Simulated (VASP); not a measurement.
# As in VASP: single point with r2SCAN

Aim: the single point of As with r2SCAN.

All numbers are computed with VASP 6.6.1; they aren't measurements. Logs are shortened: lines on timing, memory, paths and dates and some standing lists are left out, and cuts for length are marked.

### Step 1. The cell of the first run

The cell holds a sheet with vacuum, 2 atoms: a = 3.574 Å, b = 3.574 Å, c = 26.600 Å, α = 90.00°, β = 90.00°, γ = 120.00°.

### Step 2. Single point, r2SCAN

File POSCAR:

```
As
1.0
    3.5736233912      0.0000000000      0.0000000000
   -1.7868116956      3.0948486403      0.0000000000
    0.0000000000      0.0000000000     26.6000000028
As
2
Direct
    0.3333333333      0.6666666667      0.2637551503
    0.6666666667      0.3333333333      0.3151922181
```

File INCAR.step1:

```
ALGO = Normal ; DIPOL = 0.5 0.5 0.289
EDIFF = 1E-5 ; ENCUT = 440
GGA = PE ; GGA_COMPAT = False
IDIPOL = 3 ; ISMEAR = 0
LASPH = True ; LCHARG = False
LDIPOL = True ; LREAL = False
LWAVE = True ; NBANDS = 12
NELM = 120 ; NELMDL = -8
PREC = Accurate ; SIGMA = 0.03
```

File INCAR.step2:

```
ALGO = Normal ; DIPOL = 0.5 0.5 0.289
EDIFF = 1E-6 ; ENCUT = 440
GGA_COMPAT = False ; IDIPOL = 3
ISIF = 2 ; ISMEAR = 0
ISTART = 1 ; LASPH = True
LCHARG = False ; LDIPOL = True
LMIXTAU = True ; LREAL = False
LWAVE = False ; METAGGA = R2SCAN
NBANDS = 12 ; NELM = 120
PREC = Accurate ; SIGMA = 0.03
```

File KPOINTS:

```
k-points
0
Gamma
  12 12 1
```

Potentials or basis: VASP PAW PBE potentials, release 64 (As).

Command:

```
$ cat potpaw_PBE.64/As/POTCAR > POTCAR
$ cp INCAR.step1 INCAR
$ mpirun -np 1 vasp_std > vasp.out
$ cp INCAR.step2 INCAR
$ mpirun -np 1 vasp_std > vasp.out
```

OUTCAR:

```text
EDIFF = 1E-6
   ENCUT = 440
   ISIF = 2
   ISMEAR = 0
   ISTART = 1
   LASPH = True
   LREAL = False
   METAGGA = R2SCAN
   NELM = 120
   PREC = Accurate

 ion  position               nearest neighbor table
   1  0.333  0.667  0.264-   2 2.48   2 2.48   2 2.48
   2  0.667  0.333  0.315-   1 2.48   1 2.48   1 2.48

  LATTYP: Found a hexagonal cell.
 ALAT       =     3.5736233912
 C/A-ratio  =     7.4434256470

  Lattice vectors:

 A1 = (   3.5736233912,   0.0000000000,   0.0000000000)
 A2 = (  -1.7868116956,   3.0948486403,   0.0000000000)
 A3 = (   0.0000000000,   0.0000000000,  26.6000000028)

Analysis of symmetry for initial positions (statically):
=====================================================================
 Subroutine PRICEL returns:
 Original cell was already a primitive cell.

 Routine SETGRP: Setting up the symmetry group for a
 hexagonal supercell.

 Subroutine GETGRP returns: Found 12 space group operations
 (whereof  6 operations were pure point group operations)
 out of a pool of 24 trial point group operations.

The static configuration has the point symmetry C_3v.
 The point group associated with its full space group is D_3d.

Analysis of symmetry for dynamics (positions and initial velocities):
=====================================================================
 Subroutine PRICEL returns:
 Original cell was already a primitive cell.

 Routine SETGRP: Setting up the symmetry group for a
 hexagonal supercell.

 Subroutine GETGRP returns: Found 12 space group operations
 (whereof  6 operations were pure point group operations)
 out of a pool of 24 trial point group operations.

The dynamic configuration has the point symmetry C_3v.
 The point group associated with its full space group is D_3d.

 Subroutine INISYM returns: Found 12 space group operations
 (whereof  6 operations are pure point group operations),
 and found     1 'primitive' translations

----------------------------------------------------------------------------------------

                                     Primitive cell

  volume of cell :     294.1913

  direct lattice vectors                    reciprocal lattice vectors
     3.573623391  0.000000000  0.000000000     0.279828032  0.161558789  0.000000000
    -1.786811696  3.094848640  0.000000000     0.000000000  0.323117579  0.000000000
     0.000000000  0.000000000 26.600000003     0.000000000  0.000000000  0.037593985

  length of vectors
     3.573623391  3.573623391 26.600000003     0.323117579  0.323117579  0.037593985

  position of ions in fractional coordinates (direct lattice)
     0.333333333  0.666666667  0.263755150
     0.666666667  0.333333333  0.315192218

  ion indices of the primitive-cell ions
   primitive index   ion index
                 1           1
                 2           2

----------------------------------------------------------------------------------------

 KPOINTS: k-points

Automatic generation of k-mesh.
 Grid dimensions read from file:
 generate k-points for:   12   12    1

 Generating k-lattice:

  Cartesian coordinates                     Fractional coordinates (reciprocal lattice)
     0.023319003  0.013463232  0.000000000     0.083333333 -0.000000000  0.000000000
     0.000000000  0.026926465  0.000000000     0.000000000  0.083333333  0.000000000
     0.000000000  0.000000000  0.037593985     0.000000000  0.000000000  1.000000000

  Length of vectors
     0.026926465  0.026926465  0.037593985

  Shift w.r.t. Gamma in fractional coordinates (k-lattice)
     0.000000000  0.000000000  0.000000000

 Subroutine IBZKPT returns following result:
 ===========================================

 Found     19 irreducible k-points:

 Following reciprocal coordinates:
            Coordinates               Weight
  0.000000  0.000000  0.000000      1.000000
  0.083333  0.000000  0.000000      6.000000
  0.166667  0.000000  0.000000      6.000000
  0.250000  0.000000  0.000000      6.000000
  0.333333  0.000000  0.000000      6.000000
  0.416667 -0.000000  0.000000      6.000000
[... 11 lines left out ...]
  0.333333  0.250000  0.000000     12.000000
  0.333333  0.333333  0.000000      2.000000
   k-points           NKPTS =     19   k-points in BZ     NKDIM =     19   number of bands    NBANDS=     12
   number of dos      NEDOS =    301   number of ions     NIONS =      2
   total plane-waves  NPLWV = 110592
   dimension x,y,z NGX =    24 NGY =   24 NGZ =  192
   dimension x,y,z NGXF=    48 NGYF=   48 NGZF=  384
   ions per type =               2
   NGX,Y,Z   is equivalent  to a cutoff of  11.16, 11.16, 12.00 a.u.
   NGXF,Y,Z  is equivalent  to a cutoff of  22.33, 22.33, 24.00 a.u.
 SYSTEM =  unknown system
   PREC   = accura    normal or accurate (medium, high low for compatibility)
   ISTART =      1    job   : 0-new  1-cont  2-samecut
   ICHARG =      0    charge: 1-file 2-atom 10-const
   ISPIN  =      1    spin polarized calculation?
   LNONCOLLINEAR =      F non collinear calculations
   LSORBIT =      F    spin-orbit coupling
   LASPH  =      T    aspherical Exc in radial PAW
   ENCUT  =  440.0 eV  32.34 Ry    5.69 a.u.   6.11  6.11 45.50*2*pi/ulx,y,z
   NELM   =    120;   NELMIN=  2; NELMDL=  0     # of ELM steps
   EDIFF  = 0.1E-05   stopping-criterion for ELM
   LREAL  =      F    real-space projection
   EDIFFG = 0.1E-04   stopping-criterion for IOM
   NSW    =      0    number of steps for IOM
   IBRION =     -1    ionic relax: 0-MD 1-quasi-New 2-CG
   NFREE  =      0    steps in history (QN), initial steepest desc. (CG)
   ISIF   =      2    stress and relaxation
   ISYM   =      2    0-nonsym 1-usesym 2-fastsym
   POTIM  = 0.5000    time-step for ionic-motion
   TEBEG  =    0.0;   TEEND  =   0.0 temperature during run
   PSTRESS=    0.0 pullay stress
   NELECT =      10.0000    total number of electrons
   NUPDOWN=      -1.0000    fix difference up-down
   EMIN   =  10.00;   EMAX   =-10.00  energy-range for DOS
   EFERMI =   0.00;   METHOD = LEGACY
   ISMEAR =     0;   SIGMA  =   0.03  broadening in eV -4-tet -1-fermi 0-gaus
   EFERMI_NEDOS =   21; number of points for ismear=-14 and -15
   IALGO  =     38    algorithm
   IMIX   =      4    mixing-type and parameters
     AMIX     =   0.40;   BMIX     =  1.00
     AMIX_MAG =   1.60;   BMIX_MAG =  1.00
  volume/ion in A,a.u.               =     147.10       992.65
  Fermi-wavevector in a.u.,A,eV,Ry     =   0.530312  1.002145  3.826379  0.281231
  Thomas-Fermi vector in A             =   1.552815
   LORBIT       =      0    0 simple, 1 ext, 2 COOP (PROOUT), +10 PAW based schemes
   METAGGA = R2SCAN    functional components
   LHFCALC =     F    Hartree Fock is set to
   AEXX    =    0.0000 exact exchange contribution
   IVDW    =     0    specifies the selected vdW correction
   LEPSILON=     F    determine dielectric tensor
   LRPA    =     F    only Hartree local field effects (RPA)
 non-spin polarized calculation
 Gauss-broadening in eV      SIGMA  =   0.03
  energy-cutoff  :      440.00
  volume of cell :      294.19
 maximum number of plane-waves:      6246
   NGX = 13   NGY = 13   NGZ = 91

 number of electron       9.9999999 magnetization

 dipolmoment           0.000000      0.000000      0.000002 electrons x Angstroem

 Free energy of the ion-electron system (eV)
  ---------------------------------------------------
  ext. energy  EPLUGINS =         0.00000000
  ---------------------------------------------------
  free energy    TOTEN  =       -29.38187884 eV

  energy without entropy =      -29.38187884  energy(sigma->0) =      -29.38187884

 E-fermi :  -4.1381     XC(G=0):  -1.9085

 val. band max:       -4.2952298018   @ k =   0.0000   0.0000   0.0000
 cond. band min:      -2.3009519476   @ k =   0.3333   0.0000   0.0000
 fundamental gap:      1.9942778541
 Fermi energy:        -4.1381034245

 k-point     1 :       0.0000    0.0000    0.0000
  band No.  band energies     occupation
      1     -18.4964      2.00000
      2     -11.5514      2.00000
      3      -4.7293      2.00000
      4      -4.2952      2.00000
      5      -4.2952      2.00000
      6      -1.7666      0.00000
      7      -0.4442      0.00000
      8      -0.4442      0.00000
      9       1.2909      0.00000
     10       1.4270      0.00000
     11       1.7894      0.00000
     12       2.0254      0.00000

 k-point     2 :       0.0833    0.0000    0.0000
  band No.  band energies     occupation
      1     -18.3968      2.00000
      2     -11.5330      2.00000
      3      -5.1977      2.00000
      4      -4.6842      2.00000
      5      -4.5170      2.00000
      6      -1.2045      0.00000
      7      -0.4617      0.00000
      8      -0.2091      0.00000
      9       1.4181      0.00000
     10       1.5363      0.00000
     11       1.8968      0.00000
     12       2.1397      0.00000

 k-point     3 :       0.1667    0.0000    0.0000
  band No.  band energies     occupation
      1     -18.1007      2.00000
      2     -11.5326      2.00000
      3      -6.6054      2.00000
      4      -5.0094      2.00000
      5      -4.5896      2.00000
      6      -1.6253      0.00000
      7       0.2601      0.00000
      8       0.4306      0.00000
      9       1.7539      0.00000
     10       1.8720      0.00000
     11       2.2154      0.00000
     12       2.4692      0.00000

 k-point     4 :       0.2500    0.0000    0.0000
  band No.  band energies     occupation
      1     -17.6183      2.00000
      2     -11.7414      2.00000
      3      -7.6753      2.00000
      4      -5.5308      2.00000
      5      -4.6031      2.00000
      6      -2.1690      0.00000
      7       0.6112      0.00000
      8       0.6288      0.00000
      9       2.1788      0.00000
     10       2.4146      0.00000
     11       2.7494      0.00000
     12       2.9695      0.00000

 k-point     5 :       0.3333    0.0000    0.0000
  band No.  band energies     occupation
      1     -16.9770      2.00000
      2     -12.3738      2.00000
      3      -8.0683      2.00000
      4      -5.9543      2.00000
      5      -4.9494      2.00000
      6      -2.3010      0.00000
      7       0.0746      0.00000
      8       0.7402      0.00000
      9       2.9048      0.00000
     10       3.0243      0.00000
     11       3.3350      0.00000
     12       3.7146      0.00000
[... 153 lines left out ...]
      1     -15.5421      2.00000
      2     -13.8796      2.00000
      3      -8.2138      2.00000
      4      -6.8373      2.00000
      5      -5.8220      2.00000
      6      -1.2082      0.00000
      7      -0.1477      0.00000
      8       0.4495      0.00000
      9       3.2133      0.00000
     10       5.3624      0.00000
     11       5.4563      0.00000
     12       5.6163      0.00000

 k-point    17 :       0.2500    0.2500    0.0000
  band No.  band energies     occupation
      1     -16.0200      2.00000
      2     -13.2628      2.00000
      3      -8.2239      2.00000
      4      -7.3167      2.00000
      5      -5.2938      2.00000
      6      -1.2519      0.00000
      7      -0.2661      0.00000
      8       1.2223      0.00000
      9       3.9061      0.00000
     10       4.1442      0.00000
     11       4.4279      0.00000
     12       4.7850      0.00000

 k-point    18 :       0.3333    0.2500    0.0000
  band No.  band energies     occupation
      1     -15.3241      2.00000
      2     -13.9824      2.00000
      3      -8.6549      2.00000
      4      -6.7977      2.00000
      5      -5.8117      2.00000
      6      -1.6514      0.00000
      7       0.3701      0.00000
      8       0.9849      0.00000
      9       4.1812      0.00000
     10       4.9121      0.00000
     11       5.2114      0.00000
     12       5.5106      0.00000

 k-point    19 :       0.3333    0.3333    0.0000
  band No.  band energies     occupation
      1     -14.6370      2.00000
      2     -14.6370      2.00000
      3      -8.9076      2.00000
      4      -6.2816      2.00000
      5      -6.2816      2.00000
      6      -1.9070      0.00000
      7       0.8874      0.00000
      8       0.8874      0.00000
      9       4.6114      0.00000
     10       5.4876      0.00000
     11       5.4877      0.00000
     12       6.2114      0.00000

------------------------ aborting loop because EDIFF is reached ----------------------------------------

 vacuum level on the upper side and lower side of the slab       (xc-potential included)         0.013        -0.026

  FORCE on cell =-STRESS in cart. coord.  units (eV):
  Direction    XX          YY          ZZ          XY          YZ          ZX
  --------------------------------------------------------------------------------------
  -------------------------------------------------------------------------------------
  Total        0.0409283      0.0409283      0.0975840      0.0000000      0.0000000      0.0000000
  in kB        0.2228970      0.2228970      0.5314464      0.0000000      0.0000000      0.0000000
  external PRESSURE =       0.3257468 kB  Pullay stress =       0.0000000 kB

 VOLUME and BASIS-vectors are now :
 -----------------------------------------------------------------------------
  energy-cutoff  :      440.00
  volume of cell :      294.19
      direct lattice vectors                 reciprocal lattice vectors
     3.573623391  0.000000000  0.000000000     0.279828032  0.161558789  0.000000000
    -1.786811696  3.094848640  0.000000000     0.000000000  0.323117579  0.000000000
     0.000000000  0.000000000 26.600000003     0.000000000  0.000000000  0.037593985

 POSITION                                       TOTAL-FORCE (eV/Angst)
 -----------------------------------------------------------------------------------
     -0.00000      2.06323      7.01589        -0.000000     -0.000000     -0.079260
      1.78681      1.03162      8.38411         0.000000      0.000000      0.079260
 -----------------------------------------------------------------------------------
    total drift:                               -0.000001      0.000000      0.000058

  FREE ENERGIE OF THE ION-ELECTRON SYSTEM (eV)
  ---------------------------------------------------
  free  energy   TOTEN  =       -29.3818788390 eV

  energy  without entropy=      -29.3818788390  energy(sigma->0) =      -29.38187884

 vacuum level on the upper side and lower side of the slab         1.452         1.425
```

It took 2.7 min on 1 thread of Intel Xeon 8481C, shared host; peak memory 0.37 GiB.

What came out:

```yaml
Free_energy: -29.3819 eV
Largest_force: 0.079 eV/Å
Band_gap_on_the_k_mesh: 1.99 eV (least direct gap 2.43 eV)
```

Forces on the atoms (eV/Å):
```
As   0.000  0.000 -0.079
As   0.000  0.000  0.079
```

Levels at points of the mesh, in eV from the valence-band top:
```tsv
k point	band 1	band 2	band 3	band 4	band 5	band 6	band 7	band 8	band 9	band 10
(0.00, 0.00, 0.00)	-14.20	-7.26	-0.43	0.00	0.00	2.53	3.85	3.85	5.59	5.72
(0.50, 0.00, 0.00)	-11.56	-9.45	-3.46	-2.02	-1.52	2.34	3.62	5.03	6.98	9.29
```

Caveat: the PAW data sets were made with another functional, which shifts forces and pressure a little.
